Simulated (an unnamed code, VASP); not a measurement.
**Two plane-wave programs on KI**

```
K I
1.0
     4.63449    0.00000    0.00000
     0.00000    4.63449    0.00000
     0.00000    0.00000    4.46284
K I
1 1
Cartesian
  0.0000 0.0000 0.0000
  2.3172 2.3172 2.2314
```

Change from the starting cell: strain +0.080 along x and y, +0.040 along z, atoms carried along.

Alike in both runs: task single point; functional PBEsol; k mesh 6 × 6 × 6; occupations gaussian, width 0.05 eV; no spin polarisation.

|  | VASP | unnamed code |
| --- | --- | --- |
| version | VASP 6.6.1 | unnamed code |
| potentials or method | VASP PAW PBE potentials, release 64 (K_sv, I) | scalar-relativistic, plane waves, PAW |
| plane-wave cutoff (eV) | 520 | 420 |
| valence electrons in the cell | 16 | 26 |

|  | VASP | unnamed code | unnamed code less VASP |
| --- | --- | --- | --- |
| gap on the k mesh at the Fermi level (eV) | 2.69 | 2.70 | +0.003 |
| least direct gap on the mesh (eV) | 2.93 | 2.93 | +0.002 |
| pressure (GPa) | -1.9 | -1.9 | -0.01 |
| traceless stress, the component that is largest in VASP (GPa) | 0.53 | 0.53 | 0.000 |

VASP's potentials were made for PBE, not for PBEsol. With one functional, cell and mesh, what is left measures potentials, basis and numerics. VASP's potentials hold 16 valence electrons a cell and the unnamed code's 26, so a difference there can come from the potentials and not from the codes.

Spin-orbit coupling is off throughout.
